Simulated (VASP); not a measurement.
Set up this calculation in VASP 6.6.1, as the native input.

- Task: single point
- Functional: PBE
- Potentials or basis: VASP PAW PBE potentials, release 64 (Hg, Te, F)
- Cutoff: 600 eV
- k mesh: 3 × 3 × 3
- Occupations: gaussian, width 0.15 eV
- Spin: no spin polarisation
- Dipole correction: no
- Further INCAR settings: ALGO = Normal; EDIFF = 1e-06; NBANDS = 30

The structure of Hg2TeF2 lies in POSCAR:

```
Hg2TeF2
1.0
    4.6249052569      0.0000000000      0.0000000000
   -2.3124526285      4.0052854426      0.0000000000
    0.0000000000      0.0000000000      5.8317958842
Hg Te F
2 1 2
Direct
    0.3333333333      0.6666666667      0.8512731958
    0.6666666667      0.3333333333      0.4773668492
    0.3333333333      0.6666666667      0.3284624783
    0.6666666667      0.3333333333     -0.1206944998
    0.0000000000      0.0000000000      0.7141388866
```

The cell was generated, and may not be a known phase.

The input as run:

INCAR

```
SYSTEM = Hg2TeF2
PREC = Accurate ; ENCUT = 600
EDIFF = 1E-6 ; ISMEAR = 0
SIGMA = 0.15 ; LREAL = .False.
LASPH = .True. ; NELM = 120
ALGO = Normal ; ISIF = 2
LWAVE = .False. ; LCHARG = .False.
GGA = PE ; NBANDS = 30
GGA_COMPAT = .False.
```

KPOINTS

```
Automatic mesh
0
Gamma
  3 3 3
  0 0 0
```

Potentials or basis: VASP PAW PBE potentials, release 64 (Hg, Te, F).

The run is started by

```console
$ cat potpaw_PBE.64/Hg/POTCAR potpaw_PBE.64/Te/POTCAR potpaw_PBE.64/F/POTCAR > POTCAR
$ mpirun -np 1 vasp_std > vasp.out
```

Results of the run:

| Quantity | Value |
| --- | --- |
| Pressure | 0.2 GPa |
| Largest force | 0.083 eV/Å |
| Band gap on the k mesh | zero (bands 22 and 23 overlap by 0.11 eV) |

Caveat: the k points lie up to 0.52 Å⁻¹ apart; spin-orbit coupling is left out, which moves the levels of the heavy elements.

Run time: 42 s on 1 thread of Intel Xeon 8481C (shared host), peak memory 0.26 GiB.
